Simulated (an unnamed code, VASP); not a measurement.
# Sr: VASP beside the unnamed code

```
Sr
1.0
     0.00000    2.96964    2.96964
     2.96964    0.00000    2.96964
     2.96964    2.96964    0.00000
Sr
1
Direct
  0.00000 0.00000 0.00000
```

Alike in both runs: task single point; functional PBEsol; k mesh 10 × 10 × 10; occupations gaussian, width 0.05 eV; no spin polarisation.

|  | VASP | unnamed code |
| --- | --- | --- |
| version | VASP 6.6.1 | unnamed code |
| potentials or method | VASP PAW PBE potentials, release 64 (Sr_sv) | scalar-relativistic, plane waves, PAW |
| plane-wave cutoff (eV) | 500 | 420 |
| valence electrons in the cell | 10 | 10 |

|  | VASP | unnamed code | unnamed code less VASP |
| --- | --- | --- | --- |
| gap on the k mesh at the Fermi level (eV) | none | none | - |
| pressure (GPa) | -0.2 | -0.2 | -0.01 |

VASP's potentials were made for PBE, not for PBEsol. A gap of «none» marks a metal or a gap that the smearing closes.

How long it took:

- unnamed code: 3 s of wall time on 1 thread (processor not recorded), started by `dft run input.yaml --threads 1 --pin off --max-ram 1331MiB --backend cpu --events-out ev --progress --plain --runs-dir out`.

Each run was timed once on a host shared with other jobs, which can slow it. A time includes anything else that the run computed. The unnamed code was a development build. These times show the scale of the cost.
